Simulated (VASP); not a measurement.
**Li: single point with PBE**

Crystal: Li.

```
Li
1.0
     3.43415    0.00000    0.00000
     0.00000    3.43415    0.00000
     0.00000    0.00000    3.43415
Li
2
Direct
  0.00000 0.00000 0.00000
  0.50000 0.50000 0.50000
```

```json
{"Program": "VASP 6.6.1", "Task": "single point", "Functional": "PBE", "Potentials or basis": "VASP PAW PBE potentials, release 64 (Li_sv)", "Cutoff": "750 eV", "k mesh": "10 × 10 × 10", "Occupations": "gaussian, width 0.1 eV", "Spin": "no spin polarisation"}
```

```json
{
 "Pressure": "-0.1 GPa",
 "Band gap on the k mesh": "zero (bands 3 and 4 overlap by 4.54 eV)"
}
```

Levels at points of the mesh, in eV from the Fermi level:
```tsv
k point	band 1	band 2	band 3	band 4	band 5	band 6	band 7
(0.00, 0.00, 0.00)	-46.56	-46.53	-3.61	5.48	5.48	5.48	7.74
(0.50, 0.00, 0.00)	-46.54	-46.54	-1.19	-1.19	8.51	8.51	8.51
(0.50, 0.50, 0.00)	-46.54	-46.54	0.20	0.20	3.21	3.21	10.33
(0.50, 0.50, 0.50)	-46.54	-46.54	3.34	3.34	3.34	3.34	3.34
```

Run time: 17 s on 1 thread of Intel Xeon 8481C (shared host), peak memory 0.17 GiB.
